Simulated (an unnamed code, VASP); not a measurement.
**Ta2AlN3 in VASP and in the unnamed code**

```xyz
6
Lattice="5.4517 0.0000 0.0000 -2.7258 4.7213 0.0000 0.0000 0.0000 2.8452" Properties=species:S:1:pos:R:3 pbc="T T T"
Ta    0.0000    3.1475    1.4226
Ta    2.7258    1.5738    1.4226
Al    0.0000    0.0000    0.0000
N     2.7258    0.0000    0.0000
N     1.3629    2.3606    0.0000
N    -1.3629    2.3606    0.0000
```

Alike in both runs: task single point; functional PBE; k mesh 6 × 6 × 6; occupations gaussian, width 0.1 eV; collinear spin.

|  | VASP | unnamed code |
| --- | --- | --- |
| version | VASP 6.6.1 | unnamed code |
| potentials or method | VASP PAW PBE potentials, release 64 (Ta_pv, Al, N) | scalar-relativistic, plane waves, PAW |
| plane-wave cutoff (eV) | 600 | 420 |
| valence electrons in the cell | 40 | 44 |

```tsv
	VASP	unnamed code	unnamed code less VASP
gap on the k mesh at the Fermi level (eV)	none	none	-
pressure (GPa)	0.5	0.1	-0.48
traceless stress, the component that is largest in VASP (GPa)	0.06	-0.13	-0.185
net moment per atom (μB)	0.00	0.00	0.000
```

A gap of «none» marks a metal or a gap that the smearing closes. The functional is the same, so the differences come from potentials, cutoffs and numerics. VASP's potentials hold 40 valence electrons a cell and the unnamed code's 44, so a difference there can come from the potentials and not from the codes. The unnamed code's warnings: seeded moment not kept.

The k mesh is coarse, so the values compare programs but aren't converged. Neither program's run includes spin-orbit coupling.

Cost of the runs:

- unnamed code: 6 s of wall time on 1 thread of an Intel Xeon 6975P-C (Granite Rapids), started by `dft run input.yaml --threads 1 --pin off --max-ram 2560MiB --backend cpu --events-out ev --progress --plain --runs-dir out`.

Each run was timed once on a shared host, so it is rough. A run may also have computed things that aren't shown. The unnamed code was a development build. These times show the scale of the cost.
